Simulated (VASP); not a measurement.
# Na4Au (Im-3m) in VASP: single point with PBE

Aim: the single point of Na4Au with PBE.

All numbers are computed with VASP 6.6.1; they aren't measurements. Logs are shortened: lines on timing, memory, paths and dates and some standing lists are left out, and cuts for length are marked.

## 1. The cell of the first run

Symmetry: Im-3m, No. 229, cubic system. Conventional cell: a = 6.961 Å, b = 6.961 Å, c = 6.961 Å, α = 90.00°, β = 90.00°, γ = 90.00°. Na (site symmetry -3m) has 2 Au at 3.01 Å and 6 Na at 3.48 Å within 4.0 Å. Au (site symmetry m-3m) has 8 Na at 3.01 Å within 4.0 Å.

## 2. Single point, PBE

Contents of INCAR:

```
SYSTEM = Na4Au
ALGO     = Normal         ! electronic algorithm
EDIFF    = 1E-6           ! SCF threshold, eV
ENCUT    = 500            ! plane-wave cutoff, eV
GGA      = PE             ! functional
GGA_COMPAT= .FALSE.      
ISIF     = 2              ! what is computed and relaxed
ISMEAR   = 0              ! smearing method
LASPH    = .TRUE.         ! aspherical terms in the spheres
LCHARG   = .FALSE.        ! write CHGCAR
LREAL    = .FALSE.        ! projectors in reciprocal space
LWAVE    = .FALSE.        ! write WAVECAR
NBANDS   = 28             ! bands
NELM     = 120            ! most SCF steps
PREC     = Accurate       ! precision mode
SIGMA    = 0.1            ! smearing width, eV
```

Contents of KPOINTS:

```
k-points
0
G
  8 8 8
  0 0 0
```

Contents of POSCAR:

```
Na4Au
1.0
   -3.4807443000      3.4807443000      3.4807443000
    3.4807443000     -3.4807443000      3.4807443000
    3.4807443000      3.4807443000     -3.4807443000
Na Au
4 1
Direct
    0.5000000000      0.5000000000      0.5000000000
    0.0000000000      0.0000000000      0.5000000000
    0.0000000000      0.5000000000      0.0000000000
    0.5000000000      0.0000000000      0.0000000000
    0.0000000000      0.0000000000      0.0000000000
```

Potentials or basis: VASP PAW PBE potentials, release 64 (Na_pv, Au).

The run is started by

```bash
cat potpaw_PBE.64/Na_pv/POTCAR potpaw_PBE.64/Au/POTCAR > POTCAR
mpirun -np 1 vasp_std > vasp.out
```

OUTCAR:

```text
SYSTEM = Na4Au
   EDIFF = 1E-6
   ENCUT = 500
   GGA = PE
   ISIF = 2
   ISMEAR = 0
   LASPH = .TRUE.
   LREAL = .FALSE.
   NELM = 120
   PREC = Accurate

 ion  position               nearest neighbor table
   1  0.500  0.500  0.500-   5 3.01   5 3.01
   2  0.000  0.000  0.500-   5 3.01   5 3.01
   3  0.000  0.500  0.000-   5 3.01   5 3.01
   4  0.500  0.000  0.000-   5 3.01   5 3.01
   5  0.000  0.000  0.000-   1 3.01   2 3.01   3 3.01   4 3.01   2 3.01   3 3.01   4 3.01   1 3.01

  LATTYP: Found a body centered cubic cell.
 ALAT       =     6.9614886000

  Lattice vectors:

 A1 = (  -3.4807443000,   3.4807443000,   3.4807443000)
 A2 = (   3.4807443000,  -3.4807443000,   3.4807443000)
 A3 = (   3.4807443000,   3.4807443000,  -3.4807443000)

Analysis of symmetry for initial positions (statically):
=====================================================================
 Subroutine PRICEL returns:
 Original cell was already a primitive cell.

 Routine SETGRP: Setting up the symmetry group for a
 body centered cubic supercell.

 Subroutine GETGRP returns: Found 48 space group operations
 (whereof 48 operations were pure point group operations)
 out of a pool of 48 trial point group operations.

The static configuration has the point symmetry O_h .

Analysis of symmetry for dynamics (positions and initial velocities):
=====================================================================
 Subroutine PRICEL returns:
 Original cell was already a primitive cell.

 Routine SETGRP: Setting up the symmetry group for a
 body centered cubic supercell.

 Subroutine GETGRP returns: Found 48 space group operations
 (whereof 48 operations were pure point group operations)
 out of a pool of 48 trial point group operations.

The dynamic configuration has the point symmetry O_h .

 Subroutine INISYM returns: Found 48 space group operations
 (whereof 48 operations are pure point group operations),
 and found     1 'primitive' translations

----------------------------------------------------------------------------------------

                                     Primitive cell

  volume of cell :     168.6850

  direct lattice vectors                    reciprocal lattice vectors
    -3.480744300  3.480744300  3.480744300     0.000000000  0.143647438  0.143647438
     3.480744300 -3.480744300  3.480744300     0.143647438  0.000000000  0.143647438
     3.480744300  3.480744300 -3.480744300     0.143647438  0.143647438  0.000000000

  length of vectors
     6.028825976  6.028825976  6.028825976     0.203148155  0.203148155  0.203148155

  position of ions in fractional coordinates (direct lattice)
     0.500000000  0.500000000  0.500000000
     0.000000000  0.000000000  0.500000000
     0.000000000  0.500000000  0.000000000
     0.500000000  0.000000000  0.000000000
     0.000000000  0.000000000  0.000000000

  ion indices of the primitive-cell ions
   primitive index   ion index
                 1           1
                 2           2
                 3           3
                 4           4
                 5           5

----------------------------------------------------------------------------------------

 KPOINTS: k-points

Automatic generation of k-mesh.
 Grid dimensions read from file:
 generate k-points for:    8    8    8

 Generating k-lattice:

  Cartesian coordinates                     Fractional coordinates (reciprocal lattice)
     0.000000000  0.017955930  0.017955930     0.125000000  0.000000000  0.000000000
     0.017955930  0.000000000  0.017955930     0.000000000  0.125000000  0.000000000
     0.017955930  0.017955930  0.000000000     0.000000000  0.000000000  0.125000000

  Length of vectors
     0.025393519  0.025393519  0.025393519

  Shift w.r.t. Gamma in fractional coordinates (k-lattice)
     0.000000000  0.000000000  0.000000000

 Subroutine IBZKPT returns following result:
 ===========================================

 Found     29 irreducible k-points:

 Following reciprocal coordinates:
            Coordinates               Weight
  0.000000  0.000000  0.000000      1.000000
  0.125000  0.000000  0.000000     12.000000
  0.250000  0.000000  0.000000     12.000000
  0.375000  0.000000  0.000000     12.000000
  0.500000  0.000000  0.000000      6.000000
  0.125000  0.125000  0.000000     24.000000
[... 16 lines left out ...]
 -0.250000  0.250000  0.250000      6.000000
 -0.375000  0.375000  0.250000     24.000000
 [... further k-points ...]
   k-points           NKPTS =     29   k-points in BZ     NKDIM =     29   number of bands    NBANDS=     28
   number of dos      NEDOS =    301   number of ions     NIONS =      5
   total plane-waves  NPLWV = 110592
   dimension x,y,z NGX =    48 NGY =   48 NGZ =   48
   dimension x,y,z NGXF=    96 NGYF=   96 NGZF=   96
   ions per type =               4   1
   NGX,Y,Z   is equivalent  to a cutoff of  13.24, 13.24, 13.24 a.u.
   NGXF,Y,Z  is equivalent  to a cutoff of  26.47, 26.47, 26.47 a.u.
 SYSTEM =  Na4Au
   PREC   = accura    normal or accurate (medium, high low for compatibility)
   ISTART =      0    job   : 0-new  1-cont  2-samecut
   ICHARG =      2    charge: 1-file 2-atom 10-const
   ISPIN  =      1    spin polarized calculation?
   LNONCOLLINEAR =      F non collinear calculations
   LSORBIT =      F    spin-orbit coupling
   LASPH  =      T    aspherical Exc in radial PAW
   ENCUT  =  500.0 eV  36.75 Ry    6.06 a.u.  10.99 10.99 10.99*2*pi/ulx,y,z
   NELM   =    120;   NELMIN=  2; NELMDL= -5     # of ELM steps
   EDIFF  = 0.1E-05   stopping-criterion for ELM
   LREAL  =      F    real-space projection
   EDIFFG = 0.1E-04   stopping-criterion for IOM
   NSW    =      0    number of steps for IOM
   IBRION =     -1    ionic relax: 0-MD 1-quasi-New 2-CG
   NFREE  =      0    steps in history (QN), initial steepest desc. (CG)
   ISIF   =      2    stress and relaxation
   ISYM   =      2    0-nonsym 1-usesym 2-fastsym
   POTIM  = 0.5000    time-step for ionic-motion
   TEBEG  =    0.0;   TEEND  =   0.0 temperature during run
   PSTRESS=    0.0 pullay stress
   NELECT =      39.0000    total number of electrons
   NUPDOWN=      -1.0000    fix difference up-down
   EMIN   =  10.00;   EMAX   =-10.00  energy-range for DOS
   EFERMI =   0.00;   METHOD = LEGACY
   ISMEAR =     0;   SIGMA  =   0.10  broadening in eV -4-tet -1-fermi 0-gaus
   EFERMI_NEDOS =   21; number of points for ismear=-14 and -15
   IALGO  =     38    algorithm
   IMIX   =      4    mixing-type and parameters
     AMIX     =   0.40;   BMIX     =  1.00
     AMIX_MAG =   1.60;   BMIX_MAG =  1.00
  volume/ion in A,a.u.               =      33.74       227.67
  Fermi-wavevector in a.u.,A,eV,Ry     =   1.004780  1.898759 13.736204  1.009583
  Thomas-Fermi vector in A             =   2.137417
   LORBIT       =      0    0 simple, 1 ext, 2 COOP (PROOUT), +10 PAW based schemes
   GGA     = PE    functional components
   LHFCALC =     F    Hartree Fock is set to
   AEXX    =    0.0000 exact exchange contribution
   IVDW    =     0    specifies the selected vdW correction
   LEPSILON=     F    determine dielectric tensor
   LRPA    =     F    only Hartree local field effects (RPA)
 non-spin polarized calculation
 Gauss-broadening in eV      SIGMA  =   0.10
  energy-cutoff  :      500.00
  volume of cell :      168.68
 maximum number of plane-waves:      4388
 NGX is ok and might be reduce to    48

 number of electron      39.0000019 magnetization

 Free energy of the ion-electron system (eV)
  ---------------------------------------------------
  ext. energy  EPLUGINS =         0.00000000
  ---------------------------------------------------
  free energy    TOTEN  =        -9.01508850 eV

  energy without entropy =       -9.00399366  energy(sigma->0) =       -9.00954108

 E-fermi :   1.0233     XC(G=0):  -7.0112

 val. band max:        0.9721201803   @ k =   0.2500   0.2500   0.1250
 cond. band min:       1.0824406846   @ k =   0.1250   0.0000   0.0000
 fundamental gap:      0.1103205042
 Fermi energy:         1.0232568163

 k-point     1 :       0.0000    0.0000    0.0000
  band No.  band energies     occupation
      1     -23.8019      2.00000
      2     -23.8019      2.00000
      3     -23.8019      2.00000
      4     -23.7853      2.00000
      5     -23.7853      2.00000
      6     -23.7853      2.00000
[... 20 lines left out ...]
     27       4.5551      0.00000
     28       5.4009      0.00000

 k-point     2 :       0.1250    0.0000    0.0000
  band No.  band energies     occupation
      1     -23.8014      2.00000
      2     -23.8013      2.00000
      3     -23.8003      2.00000
      4     -23.7854      2.00000
      5     -23.7853      2.00000
      6     -23.7842      2.00000
[... 20 lines left out ...]
     27       5.0577      0.00000
     28       5.7282      0.00000

 k-point     3 :       0.2500    0.0000    0.0000
  band No.  band energies     occupation
      1     -23.8000      2.00000
      2     -23.7998      2.00000
      3     -23.7958      2.00000
      4     -23.7856      2.00000
      5     -23.7852      2.00000
      6     -23.7810      2.00000
[... 20 lines left out ...]
     27       5.9358      0.00000
     28       6.5386      0.00000

 k-point     4 :       0.3750    0.0000    0.0000
  band No.  band energies     occupation
      1     -23.7985      2.00000
      2     -23.7982      2.00000
      3     -23.7892      2.00000
      4     -23.7857      2.00000
      5     -23.7850      2.00000
      6     -23.7765      2.00000
[... 578 lines left out ...]
     27       6.1335      0.00000
     28       6.1335      0.00000

 k-point    23 :      -0.2500    0.2500    0.2500
  band No.  band energies     occupation
      1     -23.8044      2.00000
      2     -23.7946      2.00000
      3     -23.7945      2.00000
      4     -23.7945      2.00000
      5     -23.7755      2.00000
      6     -23.7755      2.00000
[... 20 lines left out ...]
     27       6.0669      0.00000
     28       7.2067      0.00000

 k-point    24 :      -0.3750    0.3750    0.2500
  band No.  band energies     occupation
      1     -23.8045      2.00000
      2     -23.7984      2.00000
      3     -23.7930      2.00000
      4     -23.7915      2.00000
      5     -23.7811      2.00000
      6     -23.7719      2.00000
[... 20 lines left out ...]
     27       6.7121      0.00000
     28       8.0586      0.00000

 [... further k-points ...]
[... 5 lines left out ...]
  --------------------------------------------------------------------------------------
  -------------------------------------------------------------------------------------
  Total       -0.0571577     -0.0571577     -0.0571577      0.0000000      0.0000000     -0.0000000
  in kB       -0.5428861     -0.5428861     -0.5428861      0.0000000      0.0000000     -0.0000000
  external PRESSURE =      -0.5428861 kB  Pullay stress =       0.0000000 kB

 VOLUME and BASIS-vectors are now :
 -----------------------------------------------------------------------------
  energy-cutoff  :      500.00
  volume of cell :      168.68
      direct lattice vectors                 reciprocal lattice vectors
    -3.480744300  3.480744300  3.480744300     0.000000000  0.143647438  0.143647438
     3.480744300 -3.480744300  3.480744300     0.143647438  0.000000000  0.143647438
     3.480744300  3.480744300 -3.480744300     0.143647438  0.143647438  0.000000000

 POSITION                                       TOTAL-FORCE (eV/Angst)
 -----------------------------------------------------------------------------------
      1.74037      1.74037      1.74037         0.000000      0.000000     -0.000000
      1.74037      1.74037     -1.74037         0.000000      0.000000      0.000000
      1.74037     -1.74037      1.74037        -0.000000     -0.000000     -0.000000
     -1.74037      1.74037      1.74037        -0.000000     -0.000000     -0.000000
      0.00000      0.00000      0.00000         0.000000     -0.000000     -0.000000
 -----------------------------------------------------------------------------------
    total drift:                                0.000000      0.000000     -0.000000

  FREE ENERGIE OF THE ION-ELECTRON SYSTEM (eV)
  ---------------------------------------------------
  free  energy   TOTEN  =        -9.0150885002 eV

  energy  without entropy=       -9.0039936603  energy(sigma->0) =       -9.00954108
```

It took 2.8 min on 1 thread of Intel Xeon 8481C, shared host; peak memory 0.37 GiB.

What came out:

- Free energy: -9.0151 eV
- Pressure: -0.1 GPa
- Band gap on the k mesh: zero (an odd number of electrons rules out a gap without spin polarisation)

Levels at points of the mesh, in eV from the Fermi level:
```
           k point  band 15  band 16  band 17  band 18  band 19  band 20  band 21  band 22  band 23  band 24
(0.00, 0.00, 0.00)    -3.97    -3.97    -3.84    -3.84     0.47     1.66     1.66     1.66     3.02     3.02
(0.50, 0.00, 0.00)    -3.89    -3.85    -3.83    -3.71    -1.61     0.83     0.85     1.06     2.20     3.52
(0.50, 0.50, 0.50)    -3.89    -3.88    -3.88    -3.39    -0.31    -0.31    -0.31     0.53     0.53     4.99
```

Caveat: spin-orbit coupling is left out, which moves the levels of the heavy elements.

The gap in the log of VASP goes by the Fermi energy; the results here count the filled bands.